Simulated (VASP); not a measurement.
Wanted: the native input for a VASP 6.6.1 run.

* Task: single point
* Functional: LDA
* Potentials or basis: VASP PAW LDA potentials, release 64 (Zn)
* Cutoff: 400 eV
* k mesh: 15 × 15 × 1
* Occupations: gaussian, width 0.1 eV
* Spin: no spin polarisation
* Dipole correction: yes
* Further INCAR settings: ALGO = Normal; EDIFF = 1e-06; NBANDS = 38; NELMDL = -8

The structure of Zn lies in POSCAR:

```
Zn
1.0
    2.5514179379      0.0000000000      0.0000000000
   -1.2757089690      2.2095927499      0.0000000000
    0.0000000000      0.0000000000     24.7014780296
Zn
5
Direct
    0.3333333333      0.6666666667      0.3070542287
    0.6666666667      0.3333333333      0.4043901166
    0.3333333333      0.6666666667      0.5000000133
    0.6666666667      0.3333333333      0.5956098835
    0.3333333333      0.6666666667      0.6929457579
```

These files were run (other wordings do the same):

INCAR

```
SYSTEM = Zn
ALGO = Normal
DIPOL = 0.5 0.5 0.500
EDIFF = 1E-6
ENCUT = 400
GGA_COMPAT = .False.
IDIPOL = 3
ISIF = 2
ISMEAR = 0
LASPH = .True.
LCHARG = .False.
LDIPOL = .True.
LREAL = .False.
LWAVE = .False.
NBANDS = 38
NELM = 120
NELMDL = -8
PREC = Accurate
SIGMA = 0.1
```

KPOINTS

```
k-points
0
Gamma
  15 15 1
  0 0 0
```

Potentials or basis: VASP PAW LDA potentials, release 64 (Zn).

The run is started by

```sh
$ cat potpaw_LDA.64/Zn/POTCAR > POTCAR
$ mpirun -np 1 vasp_std > vasp.out
```

Results of the run:

```json
{
 "Largest force": "0.011 eV/Å",
 "Band gap on the k mesh": "zero (bands 30 and 31 overlap by 4.25 eV)"
}
```

It took 2.7 min on 1 thread of Intel Xeon 8481C, on a shared host, peak memory 0.22 GiB.
